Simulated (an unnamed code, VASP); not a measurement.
## Two plane-wave programs on Ga3O2

```
CELL_PARAMETERS angstrom
3.53588 0.00000 0.00000
0.00000 3.53588 0.00000
0.00000 0.00000 8.07541
ATOMIC_POSITIONS crystal
Ga 0.00000 0.00000 0.69071
Ga 0.00000 0.00000 0.30929
Ga 0.50000 0.50000 0.50000
O 0.00000 0.00000 0.08487
O 0.00000 0.00000 0.91513
```

Alike in both runs: task relaxation of cell and atoms; functional PBE; k mesh 10 × 10 × 6; occupations gaussian, width 0.1 eV; no spin polarisation.

```csv
,VASP,unnamed code
version,VASP 6.6.1,unnamed code
potentials or method,"VASP PAW PBE potentials, release 64 (Ga_d, O)","scalar-relativistic, plane waves, PAW"
plane-wave cutoff (eV),600,420
valence electrons in the cell,51,51
```

The unnamed code gave:

* gap on the k mesh at the Fermi level, each at its own relaxed structure (eV): none
* relaxed volume (Å³/atom): 20.53
* relaxed length of the cell vector where the two differ most in proportion (Å): 3.571

**Question.** What did VASP give for the same quantities?

**Answer.** gap on the k mesh at the Fermi level, each at its own relaxed structure (eV): none; relaxed volume (Å³/atom): 20.45; relaxed length of the cell vector where the two differ most in proportion (Å): 3.562.

A gap of «none» marks a metal or a gap that the smearing closes.

Cost of the runs:

- unnamed code: 102 s of wall time on 1 thread of an Intel Xeon Platinum 8259CL (Skylake/Cascade Lake), started by `dft run input.yaml --threads 1 --pin off --max-ram 2560MiB --backend cpu --events-out ev --progress --plain --runs-dir out`.

Each time is that of a single run on a shared host, so it is rough. The unnamed code's time covers its whole relaxation, of 7 steps. The unnamed code was a development build. These times show the scale of the cost.
